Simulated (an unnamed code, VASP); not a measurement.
# One calculation of VSi16, two programs

```
V Si
1.0
     0.00000    5.43700    5.43700
     5.43700    0.00000    5.43700
     5.43700    5.43700    0.00000
V Si
1 16
Direct
  0.25000 0.25000 0.25000
  0.00000 0.00000 0.00000
  0.00000 0.00000 0.50000
  0.00000 0.50000 0.00000
  0.00000 0.50000 0.50000
  0.50000 0.00000 0.00000
  0.50000 0.00000 0.50000
  0.50000 0.50000 0.00000
  0.50000 0.50000 0.50000
  0.12500 0.12500 0.12500
  0.12500 0.12500 0.62500
  0.12500 0.62500 0.12500
  0.12500 0.62500 0.62500
  0.62500 0.12500 0.12500
  0.62500 0.12500 0.62500
  0.62500 0.62500 0.12500
  0.62500 0.62500 0.62500
```

Alike in both runs: task relaxation of the atoms; functional PBEsol; k mesh 3 × 3 × 3; occupations gaussian, width 0.05 eV; collinear spin; Hubbard terms V d U = 3.0 eV.

```csv
,VASP,unnamed code
version,VASP 6.6.1,unnamed code
potentials or method,"VASP PAW PBE potentials, release 64 (V_sv, Si)","scalar-relativistic, plane waves, PAW"
plane-wave cutoff (eV),520,420
valence electrons in the cell,77,77
```

```csv
,VASP,unnamed code,unnamed code less VASP
"gap on the k mesh at the Fermi level, each at its own relaxed structure (eV)",none,none,-
net moment per atom (μB),0.22,0.22,0.000
size of the moment on the site where the two differ most (μB),2.51,2.41,-0.105
```

VASP's potentials were made for PBE, not for PBEsol. Site moments also hang on the region over which each program counts them. The programs project onto different local orbitals, so the same U acts differently, and such runs can settle in different states. A gap of «none» marks a metal or a gap that the smearing closes. The unnamed code's warnings: filled band counts differ across k points, stress scf threshold loose.

Cost of the runs:

|  | VASP | unnamed code |
| --- | --- | --- |
| wall time | not given | 11 s |
| run on | 2 cores (one MPI rank each) | 8 threads |
| processor | Intel Xeon Platinum 8488C (Sapphire Rapids) | Arm Neoverse V1 |
| launch command | `mpirun -np 2 vasp_std > vasp.out` | `dft run input.yaml --threads 8 --pin off --max-ram 16384MiB --backend cpu --events-out ev --progress --plain --runs-dir out` |

Each time is that of a single run on a shared host, so it is rough. The unnamed code's time covers its whole relaxation, of 4 steps. The unnamed code was a development build.
